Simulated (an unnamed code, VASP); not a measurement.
**Cu: VASP beside the unnamed code**

```
CELL_PARAMETERS angstrom
2.66080 0.00000 0.00000
-1.33040 2.30432 0.00000
0.00000 0.00000 4.11257
ATOMIC_POSITIONS crystal
Cu 0.33333 0.66667 0.25000
Cu 0.66667 0.33333 0.75000
```

Change from the starting cell: strain +0.050 along x and y, +0.000 along z, atoms carried along.

Alike in both runs: task single point; functional PBE; k mesh 24 × 24 × 12; occupations gaussian, width 0.15 eV; no spin polarisation.

|  | VASP | unnamed code |
| --- | --- | --- |
| version | VASP 6.6.1 | unnamed code |
| potentials or method | VASP PAW PBE potentials, release 64 (Cu_sv_GW) | scalar-relativistic, plane waves, PAW |
| plane-wave cutoff (eV) | 820 | 420 |
| valence electrons in the cell | 38 | 38 |

The unnamed code gave:

```
gap on the k mesh at the Fermi level (eV)                     : none
pressure (GPa)                                                : -5.9
traceless stress, the component that is largest in VASP (GPa) : 5.15
```

Q: Estimate VASP's values.

A: gap on the k mesh at the Fermi level (eV): none; pressure (GPa): -7.6; traceless stress, the component that is largest in VASP (GPa): 5.15.

A gap of «none» marks a metal or a gap that the smearing closes.

Cost of the runs:

|  | VASP | unnamed code |
| --- | --- | --- |
| wall time | not given | 7.9 s |
| run on | 1 core | 1 thread |
| processor | Intel Xeon 6975P-C (Granite Rapids) | Intel Xeon 6975P-C (Granite Rapids) |
| launch command | `mpirun -np 1 vasp_std > vasp.out` | `dft run input.yaml --threads 1 --pin off --max-ram 2560MiB --backend cpu --events-out ev --progress --plain --runs-dir out` |

Each run was timed once on a shared host, so it is rough. A run may also have computed things that aren't shown. The unnamed code was a development build. These times show the scale of the cost.
